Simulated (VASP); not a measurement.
# Sn3As2 (P4mm) in VASP: single point with PBE

Aim: the single point of Sn3As2 with PBE.

Program: VASP 6.6.1. These are calculated values, not measurements. Logs are shortened: lines on timing, memory, paths and dates and some standing lists are left out, and cuts for length are marked.

### 1 The cell of the first run

Symmetry: P4mm, No. 99, tetragonal system. The conventional cell has a = 4.570 Å, b = 4.570 Å, c = 7.295 Å, α = 90.00°, β = 90.00°, γ = 90.00°. Within 3.8 Å of Sn (site symmetry 2mm) lie 4 As at 2.92 to 3.07 Å and 6 Sn at 3.23 to 3.53 Å. Within 3.7 Å of Sn (site symmetry 4mm) lie 5 As at 2.78 to 3.30 Å and 4 Sn at 3.53 Å. Within 3.7 Å of As (site symmetry 4mm) lie 5 Sn at 2.78 to 2.92 Å. As (site symmetry 4mm) has 8 Sn at 3.07 to 3.30 Å within 4.0 Å.

The cell was generated, and may not be a known phase.

### 2 Single point, PBE

File INCAR:

```
SYSTEM = Sn3As2
  PREC = Accurate
  ENCUT = 500
  EDIFF = 1E-6
  ISMEAR = 0
  SIGMA = 0.2
  LREAL = .FALSE.
  LASPH = .TRUE.
  NELM = 120
  ALGO = Normal
  ISIF = 2
  LWAVE = .FALSE.
  LCHARG = .FALSE.
  GGA = PE
  NBANDS = 34
  GGA_COMPAT = .FALSE.
```

File KPOINTS:

```
Automatic mesh
0
G
  4 4 3
  0 0 0
```

File POSCAR:

```
Sn3As2
1.0
    4.5699239982      0.0000000000      0.0000000000
    0.0000000000      4.5699239982      0.0000000000
    0.0000000000      0.0000000000      7.2950702494
Sn As
3 2
Direct
    0.5000000000      0.0000000000      0.9738697147
    0.0000000000      0.5000000000      0.9738697147
    0.0000000000      0.0000000000      0.3432792696
    0.0000000000      0.0000000000      0.7243972452
    0.5000000000      0.5000000000      0.2545839759
```

Potentials or basis: VASP PAW PBE potentials, release 64 (Sn_d, As).

Started as:

```sh
$ cat potpaw_PBE.64/Sn_d/POTCAR potpaw_PBE.64/As/POTCAR > POTCAR
$ mpirun -np 1 vasp_std > vasp.out
```

OUTCAR:

```text
SYSTEM = Sn3As2
   PREC = Accurate
   ENCUT = 500
   EDIFF = 1E-6
   ISMEAR = 0
   LREAL = .FALSE.
   LASPH = .TRUE.
   NELM = 120
   ISIF = 2
   GGA = PE

 ion  position               nearest neighbor table
   1  0.500  0.000  0.974-   4 2.92   4 2.92   5 3.07   5 3.07   2 3.23   2 3.23   2 3.23   2 3.23
                             3 3.53   3 3.53
   2  0.000  0.500  0.974-   4 2.92   4 2.92   5 3.07   5 3.07   1 3.23   1 3.23   1 3.23   1 3.23
                             3 3.53   3 3.53
   3  0.000  0.000  0.343-   4 2.78   5 3.30   5 3.30   5 3.30   5 3.30   1 3.53   1 3.53   2 3.53
                             2 3.53
   4  0.000  0.000  0.724-   3 2.78   2 2.92   1 2.92   2 2.92   1 2.92
   5  0.500  0.500  0.255-   1 3.07   2 3.07   1 3.07   2 3.07   3 3.30   3 3.30   3 3.30   3 3.30

  LATTYP: Found a simple tetragonal cell.
 ALAT       =     4.5699239982
 C/A-ratio  =     1.5963220072

  Lattice vectors:

 A1 = (   4.5699239982,   0.0000000000,   0.0000000000)
 A2 = (   0.0000000000,   4.5699239982,   0.0000000000)
 A3 = (   0.0000000000,   0.0000000000,   7.2950702494)

Analysis of symmetry for initial positions (statically):
=====================================================================
 Subroutine PRICEL returns:
 Original cell was already a primitive cell.

 Routine SETGRP: Setting up the symmetry group for a
 simple tetragonal supercell.

 Subroutine GETGRP returns: Found  8 space group operations
 (whereof  8 operations were pure point group operations)
 out of a pool of 16 trial point group operations.

The static configuration has the point symmetry C_4v.

Analysis of symmetry for dynamics (positions and initial velocities):
=====================================================================
 Subroutine PRICEL returns:
 Original cell was already a primitive cell.

 Routine SETGRP: Setting up the symmetry group for a
 simple tetragonal supercell.

 Subroutine GETGRP returns: Found  8 space group operations
 (whereof  8 operations were pure point group operations)
 out of a pool of 16 trial point group operations.

The dynamic configuration has the point symmetry C_4v.

 Subroutine INISYM returns: Found  8 space group operations
 (whereof  8 operations are pure point group operations),
 and found     1 'primitive' translations

----------------------------------------------------------------------------------------

                                     Primitive cell

  volume of cell :     152.3517
[... 83 lines left out ...]
   LREAL  =      F    real-space projection
   EDIFFG = 0.1E-04   stopping-criterion for IOM
   NSW    =      0    number of steps for IOM
   IBRION =     -1    ionic relax: 0-MD 1-quasi-New 2-CG
   NFREE  =      0    steps in history (QN), initial steepest desc. (CG)
   ISIF   =      2    stress and relaxation
   ISYM   =      2    0-nonsym 1-usesym 2-fastsym
   POTIM  = 0.5000    time-step for ionic-motion
   TEBEG  =    0.0;   TEEND  =   0.0 temperature during run
   PSTRESS=    0.0 pullay stress
   NELECT =      52.0000    total number of electrons
   NUPDOWN=      -1.0000    fix difference up-down
   EMIN   =  10.00;   EMAX   =-10.00  energy-range for DOS
   EFERMI =   0.00;   METHOD = LEGACY
   ISMEAR =     0;   SIGMA  =   0.20  broadening in eV -4-tet -1-fermi 0-gaus
   EFERMI_NEDOS =   21; number of points for ismear=-14 and -15
   IALGO  =     38    algorithm
   IMIX   =      4    mixing-type and parameters
     AMIX     =   0.40;   BMIX     =  1.00
     AMIX_MAG =   1.60;   BMIX_MAG =  1.00
  volume/ion in A,a.u.               =      30.47       205.62
  Fermi-wavevector in a.u.,A,eV,Ry     =   1.144090  2.162016 17.809232  1.308942
  Thomas-Fermi vector in A             =   2.280783
   LORBIT       =      0    0 simple, 1 ext, 2 COOP (PROOUT), +10 PAW based schemes
   GGA     = PE    functional components
   LHFCALC =     F    Hartree Fock is set to
   AEXX    =    0.0000 exact exchange contribution
   IVDW    =     0    specifies the selected vdW correction
   LEPSILON=     F    determine dielectric tensor
   LRPA    =     F    only Hartree local field effects (RPA)
 non-spin polarized calculation
 Gauss-broadening in eV      SIGMA  =   0.20
  energy-cutoff  :      500.00
  volume of cell :      152.35
 maximum number of plane-waves:      3887
 NGX is ok and might be reduce to    36

 number of electron      52.0000033 magnetization

 Free energy of the ion-electron system (eV)
  ---------------------------------------------------
  ext. energy  EPLUGINS =         0.00000000
  ---------------------------------------------------
  free energy    TOTEN  =       -19.79901168 eV

  energy without entropy =      -19.75383501  energy(sigma->0) =      -19.77642335

 E-fermi :   5.1236     XC(G=0):  -9.0736

 val. band max:        5.1196338979   @ k =   0.2500   0.0000   0.0000
 cond. band min:       5.1892403287   @ k =   0.2500   0.2500   0.3333
 fundamental gap:      0.0696064308
 Fermi energy:         5.1235781214

 k-point     1 :       0.0000    0.0000    0.0000
  band No.  band energies     occupation
      1     -16.7829      2.00000
      2     -16.7029      2.00000
      3     -16.6509      2.00000
      4     -16.6349      2.00000
      5     -16.6349      2.00000
      6     -16.5639      2.00000
[... 433 lines left out ...]
     33      10.0499      0.00000
     34      10.8756      0.00000

------------------------ aborting loop because EDIFF is reached ----------------------------------------

  FORCE on cell =-STRESS in cart. coord.  units (eV):
  Direction    XX          YY          ZZ          XY          YZ          ZX
  --------------------------------------------------------------------------------------
  -------------------------------------------------------------------------------------
  Total        0.1753044      0.1753044      0.3859216      0.0000000      0.0000000      0.0000000
  in kB        1.8435543      1.8435543      4.0584691      0.0000000      0.0000000      0.0000000
  external PRESSURE =       2.5818593 kB  Pullay stress =       0.0000000 kB

 VOLUME and BASIS-vectors are now :
 -----------------------------------------------------------------------------
  energy-cutoff  :      500.00
  volume of cell :      152.35
      direct lattice vectors                 reciprocal lattice vectors
     4.569923998  0.000000000  0.000000000     0.218822020  0.000000000  0.000000000
     0.000000000  4.569923998  0.000000000     0.000000000  0.218822020  0.000000000
     0.000000000  0.000000000  7.295070249     0.000000000  0.000000000  0.137078872

 POSITION                                       TOTAL-FORCE (eV/Angst)
 -----------------------------------------------------------------------------------
      2.28496      0.00000      7.10445        -0.000000      0.000000     -0.000960
      0.00000      2.28496      7.10445        -0.000000     -0.000000     -0.000960
      0.00000      0.00000      2.50425        -0.000000      0.000000      0.000870
      0.00000      0.00000      5.28453         0.000000      0.000000      0.013610
      2.28496      2.28496      1.85721        -0.000000      0.000000     -0.012560
 -----------------------------------------------------------------------------------
    total drift:                                0.000000      0.000000     -0.001497

  FREE ENERGIE OF THE ION-ELECTRON SYSTEM (eV)
  ---------------------------------------------------
  free  energy   TOTEN  =       -19.7990116849 eV

  energy  without entropy=      -19.7538350093  energy(sigma->0) =      -19.77642335
```

It took 93 s on 1 thread of Intel Xeon (Emerald Rapids), shared host; peak memory 0.26 GiB.

What came out:

```yaml
Free_energy: -19.7990 eV
Pressure: 0.3 GPa
Largest_force: 0.014 eV/Å
Band_gap_on_the_k_mesh: zero (bands 26 and 27 overlap by 0.54 eV)
```

Forces on the atoms (eV/Å):
```
Sn   0.000  0.000 -0.001
Sn   0.000  0.000 -0.001
Sn   0.000  0.000  0.001
As   0.000  0.000  0.014
As   0.000  0.000 -0.013
```

Caveat: spin-orbit coupling is left out, which moves the levels of the heavy elements.

The gap in the log of VASP goes by the Fermi energy; the results here count the filled bands.